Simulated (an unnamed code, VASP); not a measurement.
## Two plane-wave programs on NaH

```
CELL_PARAMETERS angstrom
3.12731 0.78183 0.78183
0.78183 3.12731 0.78183
0.78183 0.78183 3.12731
ATOMIC_POSITIONS crystal
Na 0.00000 0.00000 0.00000
H 0.50000 0.50000 0.50000
```

Alike in both runs: task single point; functional LDA; k mesh 12 × 12 × 12; occupations gaussian, width 0.05 eV; no spin polarisation.

|  | VASP | unnamed code |
| --- | --- | --- |
| version | VASP 6.6.1 | unnamed code |
| potentials or method | VASP PAW LDA potentials, release 64 (Na_pv, H) | scalar-relativistic, plane waves, PAW |
| plane-wave cutoff (eV) | 520 | 420 |
| valence electrons in the cell | 8 | 10 |

|  | VASP | unnamed code | unnamed code less VASP |
| --- | --- | --- | --- |
| gap on the k mesh at the Fermi level (eV) | 3.55 | 3.55 | +0.002 |
| least direct gap on the mesh (eV) | 4.50 | 4.51 | +0.005 |
| pressure (GPa) | -0.1 | 0.0 | +0.05 |

LDA's correlation is that of Perdew and Zunger in VASP and of Perdew and Wang (1992) in the unnamed code. VASP's potentials hold 8 valence electrons a cell and the unnamed code's 10, so a difference there can come from the potentials and not from the codes.

Cost of the runs:

|  | VASP | unnamed code |
| --- | --- | --- |
| wall time | not given | 1.1 s |
| run on | 1 core | 1 thread |
| processor | Intel Xeon Platinum 8259CL (Skylake/Cascade Lake) | not recorded |
| launch command | `mpirun -np 1 vasp_std > vasp.out` | `dft run input.yaml --threads 1 --pin off --max-ram 1228MiB --backend cpu --events-out ev --progress --plain --runs-dir out` |

Each time is that of a single run on a shared host, so it is rough. A run may also have computed things that aren't shown. The unnamed code was a development build.
